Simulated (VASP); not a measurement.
# Co: single point with PBE

The system is Co.

```
Co
1.0
    -1.36426    1.36426    1.36426
     1.36426   -1.36426    1.36426
     1.36426    1.36426   -1.36426
Co
1
Direct
  0.00000 0.00000 0.00000
```

This isn't the form of Co at room conditions, which is hcp.

```json
{"Program": "VASP 6.6.1", "Task": "single point", "Functional": "PBE", "Potentials or basis": "VASP PAW PBE potentials, release 64 (Co_sv)", "Cutoff": "690 eV", "k mesh": "26 × 26 × 26", "Occupations": "fermi-dirac, width 0.1 eV", "Spin": "no spin polarisation"}
```

* Pressure: 9.1 GPa
* Band gap on the k mesh: zero (an odd number of electrons rules out a gap without spin polarisation)

Levels at points of the mesh, in eV from the Fermi level:
```csv
k point,band 7,band 8,band 9,band 10,band 11,band 12
"(0.00, 0.00, 0.00)",-1.94,-1.94,-0.30,-0.30,26.24,26.24
"(0.50, 0.00, 0.00)",-0.34,-0.08,0.28,0.96,8.04,19.35
"(0.50, 0.50, 0.50)",0.67,0.67,0.67,10.47,10.47,10.47
```

It took 93 s on 1 thread of AMD EPYC 7R43 64-Core Processor (Zen 3), on a shared host, peak memory 0.17 GiB.

Caveat: the cell stands under pressure; the run has no spin polarisation. Spin polarisation is off, so any magnetic state and its effect on volume and gap are missing.
